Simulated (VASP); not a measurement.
# WS2 in VASP: single point with PBEsol

Aim: the single point of WS2 with PBEsol.

Program: VASP 6.6.1. These are calculated values, not measurements. Logs are shortened: lines on timing, memory, paths and dates and some standing lists are left out, and cuts for length are marked.

## 1. The cell of the first run

The cell holds a slab with vacuum, 3 atoms: a = 3.164 Å, b = 3.164 Å, c = 21.740 Å, α = 90.00°, β = 90.00°, γ = 120.00°.

## 2. Single point, PBEsol

Contents of INCAR:

```
PREC = Accurate ; ENCUT = 400
EDIFF = 1E-6 ; ISMEAR = 0
SIGMA = 0.04 ; LREAL = F
LASPH = T ; NELM = 120
ALGO = Normal ; ISIF = 2
LWAVE = F ; LCHARG = F
LDIPOL = T ; IDIPOL = 3
DIPOL = 0.5 0.5 0.424 ; GGA = PS
NBANDS = 20 ; GGA_COMPAT = F
NELMDL = -8
```

Contents of KPOINTS:

```
Automatic mesh
0
Gamma
  12 12 1
```

Contents of POSCAR:

```
WS2
1.0
    3.1640983653      0.0000000000      0.0000000000
   -1.5820491827      2.7401895645      0.0000000000
    0.0000000000      0.0000000000     21.7400000000
S W
2 1
Direct
    0.6666666667      0.3333333333      0.3524359069
    0.6666666667      0.3333333333      0.4960286575
    0.3333333333      0.6666666667      0.4242213815
```

Potentials or basis: VASP PAW PBE potentials, release 64 (S, W_sv).

Launch:

```
$ cat potpaw_PBE.64/S/POTCAR potpaw_PBE.64/W_sv/POTCAR > POTCAR
$ mpirun -np 1 vasp_std > vasp.out
```

OUTCAR:

```text
PREC = Accurate
   ENCUT = 400
   EDIFF = 1E-6
   ISMEAR = 0
   LREAL = F
   LASPH = T
   NELM = 120
   ISIF = 2
   GGA = PS
   NELMDL = -8

 ion  position               nearest neighbor table
   1  0.667  0.333  0.352-   3 2.40   3 2.40   3 2.40
   2  0.667  0.333  0.496-   3 2.40   3 2.40   3 2.40
   3  0.333  0.667  0.424-   1 2.40   1 2.40   1 2.40   2 2.40   2 2.40   2 2.40

  LATTYP: Found a hexagonal cell.
 ALAT       =     3.1640983653
 C/A-ratio  =     6.8708356979

  Lattice vectors:

 A1 = (   3.1640983653,   0.0000000000,   0.0000000000)
 A2 = (  -1.5820491827,   2.7401895645,   0.0000000000)
 A3 = (   0.0000000000,   0.0000000000,  21.7400000000)

Analysis of symmetry for initial positions (statically):
=====================================================================
 Subroutine PRICEL returns:
 Original cell was already a primitive cell.

 Routine SETGRP: Setting up the symmetry group for a
 hexagonal supercell.

 Subroutine GETGRP returns: Found  6 space group operations
 (whereof  6 operations were pure point group operations)
 out of a pool of 24 trial point group operations.

The static configuration has the point symmetry C_3v.

Analysis of symmetry for dynamics (positions and initial velocities):
=====================================================================
 Subroutine PRICEL returns:
 Original cell was already a primitive cell.

 Routine SETGRP: Setting up the symmetry group for a
 hexagonal supercell.

 Subroutine GETGRP returns: Found  6 space group operations
 (whereof  6 operations were pure point group operations)
 out of a pool of 24 trial point group operations.

The dynamic configuration has the point symmetry C_3v.

 Subroutine INISYM returns: Found  6 space group operations
 (whereof  6 operations are pure point group operations),
 and found     1 'primitive' translations

----------------------------------------------------------------------------------------

                                     Primitive cell

  volume of cell :     188.4908

  direct lattice vectors                    reciprocal lattice vectors
     3.164098365  0.000000000  0.000000000     0.316045800  0.182469128  0.000000000
    -1.582049183  2.740189565  0.000000000     0.000000000  0.364938256  0.000000000
     0.000000000  0.000000000 21.740000000     0.000000000  0.000000000  0.045998160

  length of vectors
     3.164098365  3.164098365 21.740000000     0.364938256  0.364938256  0.045998160

  position of ions in fractional coordinates (direct lattice)
     0.666666667  0.333333333  0.352435907
     0.666666667  0.333333333  0.496028657
     0.333333333  0.666666667  0.424221381

  ion indices of the primitive-cell ions
   primitive index   ion index
                 1           1
                 2           2
                 3           3

----------------------------------------------------------------------------------------

 KPOINTS: Automatic mesh

Automatic generation of k-mesh.
 Grid dimensions read from file:
 generate k-points for:   12   12    1

 Generating k-lattice:

  Cartesian coordinates                     Fractional coordinates (reciprocal lattice)
     0.026337150  0.015205761  0.000000000     0.083333333  0.000000000  0.000000000
     0.000000000  0.030411521  0.000000000     0.000000000  0.083333333  0.000000000
     0.000000000  0.000000000  0.045998160     0.000000000  0.000000000  1.000000000

  Length of vectors
     0.030411521  0.030411521  0.045998160

  Shift w.r.t. Gamma in fractional coordinates (k-lattice)
     0.000000000  0.000000000  0.000000000

 Subroutine IBZKPT returns following result:
 ===========================================

 Found     19 irreducible k-points:

 Following reciprocal coordinates:
            Coordinates               Weight
  0.000000  0.000000  0.000000      1.000000
  0.083333  0.000000  0.000000      6.000000
  0.166667 -0.000000  0.000000      6.000000
  0.250000 -0.000000  0.000000      6.000000
  0.333333 -0.000000  0.000000      6.000000
  0.416667  0.000000  0.000000      6.000000
[... 11 lines left out ...]
  0.333333  0.250000  0.000000     12.000000
  0.333333  0.333333  0.000000      2.000000
   k-points           NKPTS =     19   k-points in BZ     NKDIM =     19   number of bands    NBANDS=     20
   number of dos      NEDOS =    301   number of ions     NIONS =      3
   total plane-waves  NPLWV =  82944
   dimension x,y,z NGX =    24 NGY =   24 NGZ =  144
   dimension x,y,z NGXF=    48 NGYF=   48 NGZF=  288
   ions per type =               2   1
   NGX,Y,Z   is equivalent  to a cutoff of  12.61, 12.61, 11.01 a.u.
   NGXF,Y,Z  is equivalent  to a cutoff of  25.22, 25.22, 22.02 a.u.
 SYSTEM =  unknown system
   PREC   = accura    normal or accurate (medium, high low for compatibility)
   ISTART =      0    job   : 0-new  1-cont  2-samecut
   ICHARG =      2    charge: 1-file 2-atom 10-const
   ISPIN  =      1    spin polarized calculation?
   LNONCOLLINEAR =      F non collinear calculations
   LSORBIT =      F    spin-orbit coupling
   LASPH  =      T    aspherical Exc in radial PAW
   ENCUT  =  400.0 eV  29.40 Ry    5.42 a.u.   5.16  5.16 35.45*2*pi/ulx,y,z
   NELM   =    120;   NELMIN=  2; NELMDL= -8     # of ELM steps
   EDIFF  = 0.1E-05   stopping-criterion for ELM
   LREAL  =      F    real-space projection
   EDIFFG = 0.1E-04   stopping-criterion for IOM
   NSW    =      0    number of steps for IOM
   IBRION =     -1    ionic relax: 0-MD 1-quasi-New 2-CG
   NFREE  =      0    steps in history (QN), initial steepest desc. (CG)
   ISIF   =      2    stress and relaxation
   ISYM   =      2    0-nonsym 1-usesym 2-fastsym
   POTIM  = 0.5000    time-step for ionic-motion
   TEBEG  =    0.0;   TEEND  =   0.0 temperature during run
   PSTRESS=    0.0 pullay stress
   NELECT =      26.0000    total number of electrons
   NUPDOWN=      -1.0000    fix difference up-down
   EMIN   =  10.00;   EMAX   =-10.00  energy-range for DOS
   EFERMI =   0.00;   METHOD = LEGACY
   ISMEAR =     0;   SIGMA  =   0.04  broadening in eV -4-tet -1-fermi 0-gaus
   EFERMI_NEDOS =   21; number of points for ismear=-14 and -15
   IALGO  =     38    algorithm
   IMIX   =      4    mixing-type and parameters
     AMIX     =   0.40;   BMIX     =  1.00
     AMIX_MAG =   1.60;   BMIX_MAG =  1.00
  volume/ion in A,a.u.               =      62.83       424.00
  Fermi-wavevector in a.u.,A,eV,Ry     =   0.845868  1.598459  9.734868  0.715493
  Thomas-Fermi vector in A             =   1.961125
   LORBIT       =      0    0 simple, 1 ext, 2 COOP (PROOUT), +10 PAW based schemes
   GGA     = PS    functional components
   LHFCALC =     F    Hartree Fock is set to
   AEXX    =    0.0000 exact exchange contribution
   IVDW    =     0    specifies the selected vdW correction
   LEPSILON=     F    determine dielectric tensor
   LRPA    =     F    only Hartree local field effects (RPA)
 non-spin polarized calculation
 Gauss-broadening in eV      SIGMA  =   0.04
  energy-cutoff  :      400.00
  volume of cell :      188.49
 maximum number of plane-waves:      3447
 NGX is ok and might be reduce to    24
   NGX = 11   NGY = 11   NGZ = 71

 dipolmoment           0.000000      0.000000      0.000005 electrons x Angstroem

 number of electron      25.9999996 magnetization

 dipolmoment           0.000000      0.000000     -0.000013 electrons x Angstroem

 Free energy of the ion-electron system (eV)
  ---------------------------------------------------
  ext. energy  EPLUGINS =         0.00000000
  ---------------------------------------------------
  free energy    TOTEN  =       -25.24492512 eV

  energy without entropy =      -25.24492512  energy(sigma->0) =      -25.24492512

 E-fermi :  -2.0372     XC(G=0):  -3.5983

 val. band max:       -2.2101317727   @ k =   0.3333   0.3333   0.0000
 cond. band min:      -0.3518120236   @ k =   0.3333   0.3333   0.0000
 fundamental gap:      1.8583197491
 Fermi energy:        -2.0371549961

 k-point     1 :       0.0000    0.0000    0.0000
  band No.  band energies     occupation
      1     -76.1343      2.00000
      2     -40.3969      2.00000
      3     -40.2238      2.00000
      4     -40.2238      2.00000
      5     -17.0407      2.00000
      6     -15.3419      2.00000
[... 12 lines left out ...]
     19       3.2516      0.00000
     20       3.3997      0.00000

 k-point     2 :       0.0833    0.0000    0.0000
  band No.  band energies     occupation
      1     -76.1331      2.00000
      2     -40.3924      2.00000
      3     -40.2484      2.00000
      4     -40.2295      2.00000
      5     -16.9221      2.00000
      6     -15.2991      2.00000
[... 12 lines left out ...]
     19       3.3908      0.00000
     20       3.7245      0.00000

 k-point     3 :       0.1667   -0.0000    0.0000
  band No.  band energies     occupation
      1     -76.1297      2.00000
      2     -40.3803      2.00000
      3     -40.3151      2.00000
      4     -40.2450      2.00000
      5     -16.5844      2.00000
      6     -15.1774      2.00000
[... 12 lines left out ...]
     19       3.7947      0.00000
     20       4.3227      0.00000

 k-point     4 :       0.2500   -0.0000    0.0000
  band No.  band energies     occupation
      1     -76.1251      2.00000
      2     -40.4051      2.00000
      3     -40.3637      2.00000
      4     -40.2662      2.00000
      5     -16.0819      2.00000
      6     -14.9983      2.00000
[... 12 lines left out ...]
     19       4.4183      0.00000
     20       4.9399      0.00000

 k-point     5 :       0.3333   -0.0000    0.0000
  band No.  band energies     occupation
      1     -76.1205      2.00000
      2     -40.4937      2.00000
      3     -40.3470      2.00000
      4     -40.2872      2.00000
      5     -15.5118      2.00000
      6     -14.8010      2.00000
[... 12 lines left out ...]
     19       5.0733      0.00000
     20       5.1925      0.00000

 k-point     6 :       0.4167    0.0000    0.0000
  band No.  band energies     occupation
      1     -76.1171      2.00000
      2     -40.5577      2.00000
      3     -40.3347      2.00000
      4     -40.3026      2.00000
      5     -15.0287      2.00000
      6     -14.6421      2.00000
[... 12 lines left out ...]
     19       5.3383      0.00000
     20       5.5088      0.00000

 k-point     7 :       0.5000   -0.0000    0.0000
  band No.  band energies     occupation
      1     -76.1159      2.00000
      2     -40.5809      2.00000
      3     -40.3302      2.00000
      4     -40.3082      2.00000
      5     -14.8314      2.00000
      6     -14.5801      2.00000
[... 12 lines left out ...]
     19       5.4417      0.00000
     20       5.7517      0.00000
[... 162 lines left out ...]
 k-point    15 :       0.3333    0.1667    0.0000
  band No.  band energies     occupation
      1     -76.1159      2.00000
      2     -40.5364      2.00000
      3     -40.3545      2.00000
      4     -40.3303      2.00000
      5     -14.8559      2.00000
      6     -14.5593      2.00000
[... 12 lines left out ...]
     19       6.0999      0.00000
     20       6.3156      0.00000

 k-point    16 :       0.4167    0.1667    0.0000
  band No.  band energies     occupation
      1     -76.1148      2.00000
      2     -40.5519      2.00000
      3     -40.3642      2.00000
      4     -40.3264      2.00000
      5     -14.6822      2.00000
      6     -14.4992      2.00000
[... 12 lines left out ...]
     19       6.4761      0.00000
     20       7.1264      0.00000

 k-point    17 :       0.2500    0.2500    0.0000
  band No.  band energies     occupation
      1     -76.1159      2.00000
      2     -40.5153      2.00000
      3     -40.3762      2.00000
      4     -40.3303      2.00000
      5     -14.8639      2.00000
      6     -14.5523      2.00000
[... 12 lines left out ...]
     19       5.8823      0.00000
     20       6.3372      0.00000

 k-point    18 :       0.3333    0.2500    0.0000
  band No.  band energies     occupation
      1     -76.1142      2.00000
      2     -40.5196      2.00000
      3     -40.4121      2.00000
      4     -40.3241      2.00000
      5     -14.5959      2.00000
      6     -14.4495      2.00000
[... 12 lines left out ...]
     19       5.5916      0.00000
     20       6.9664      0.00000

 k-point    19 :       0.3333    0.3333    0.0000
  band No.  band energies     occupation
      1     -76.1136      2.00000
      2     -40.4914      2.00000
      3     -40.4553      2.00000
      4     -40.3219      2.00000
      5     -14.4984      2.00000
      6     -14.4055      2.00000
[... 12 lines left out ...]
     19       4.9301      0.00000
     20       7.1599      0.00000

------------------------ aborting loop because EDIFF is reached ----------------------------------------

 vacuum level on the upper side and lower side of the slab       (xc-potential included)        -0.074        -0.070

  FORCE on cell =-STRESS in cart. coord.  units (eV):
  Direction    XX          YY          ZZ          XY          YZ          ZX
  --------------------------------------------------------------------------------------
  -------------------------------------------------------------------------------------
  Total       -0.5521624     -0.5521624     -0.0006892      0.0000000      0.0000000      0.0000000
  in kB       -4.6933966     -4.6933966     -0.0058579      0.0000000      0.0000000      0.0000000
  external PRESSURE =      -3.1308837 kB  Pullay stress =       0.0000000 kB

 VOLUME and BASIS-vectors are now :
 -----------------------------------------------------------------------------
  energy-cutoff  :      400.00
  volume of cell :      188.49
      direct lattice vectors                 reciprocal lattice vectors
     3.164098365  0.000000000  0.000000000     0.316045800  0.182469128  0.000000000
    -1.582049183  2.740189565  0.000000000     0.000000000  0.364938256  0.000000000
     0.000000000  0.000000000 21.740000000     0.000000000  0.000000000  0.045998160

 POSITION                                       TOTAL-FORCE (eV/Angst)
 -----------------------------------------------------------------------------------
      1.58205      0.91340      7.66196        -0.000000     -0.000000     -0.012088
      1.58205      0.91340     10.78366        -0.000000      0.000000      0.004024
     -0.00000      1.82679      9.22257         0.000000      0.000000      0.008063
 -----------------------------------------------------------------------------------
    total drift:                                0.000000      0.000000      0.000500

  FREE ENERGIE OF THE ION-ELECTRON SYSTEM (eV)
  ---------------------------------------------------
  free  energy   TOTEN  =       -25.2449251160 eV

  energy  without entropy=      -25.2449251160  energy(sigma->0) =      -25.24492512

 vacuum level on the upper side and lower side of the slab         3.418         3.420
```

It took 63 s on 1 thread of Intel Xeon 8481C, shared host; peak memory 0.27 GiB.

Results:

```
Free energy            : -25.2449 eV
Largest force          : 0.012 eV/Å
Band gap on the k mesh : 1.86 eV
```

Forces on the atoms (eV/Å):
```
S    0.000  0.000 -0.012
S    0.000  0.000  0.004
W    0.000  0.000  0.008
```

Caveat: the PAW data sets were made with another functional, which shifts forces and pressure a little; spin-orbit coupling is left out, which moves the levels of the heavy elements.
